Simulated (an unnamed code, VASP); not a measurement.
TiAl: VASP beside the unnamed code

```
CELL_PARAMETERS angstrom
3.02828 0.00000 0.00000
-1.51414 2.62257 0.00000
0.00000 0.00000 4.15805
ATOMIC_POSITIONS crystal
Ti 0.00000 0.00000 0.00000
Al 0.33333 0.66667 0.50000
```

Alike in both runs: task single point; functional r2SCAN; k mesh 24 × 24 × 14; occupations gaussian, width 0.15 eV; no spin polarisation.

```csv
,VASP,unnamed code
version,VASP 6.6.1,unnamed code
potentials or method,"VASP PAW PBE potentials, release 64 (Ti_sv, Al)","scalar-relativistic, plane waves, PAW"
plane-wave cutoff (eV),520,500
valence electrons in the cell,15,15
```

```csv
,VASP,unnamed code,unnamed code less VASP
gap on the k mesh at the Fermi level (eV),none,none,-
pressure (GPa),3.7,3.6,-0.12
"traceless stress, the component that is largest in VASP (GPa)",14.16,14.18,+0.016
```

VASP's potentials were made for PBE, not for r2SCAN. A gap of «none» marks a metal or a gap that the smearing closes.

Time and hardware:

|  | VASP | unnamed code |
| --- | --- | --- |
| wall time | not given | 66 s |
| run on | 1 core | 1 thread |
| processor | Intel Xeon 8259CL | Intel Xeon at 2.5 GHz (Skylake/Cascade Lake) |
| launch command | `mpirun -np 1 vasp_std > vasp.out` | `dft run input.yaml --threads 1 --pin off --max-ram 2560MiB --backend cpu --events-out ev --progress --plain --runs-dir out` |

Each run was timed once on a host shared with other jobs, which can slow it. A run may also have computed things that aren't shown. The unnamed code was a development build. These times show the scale of the cost.
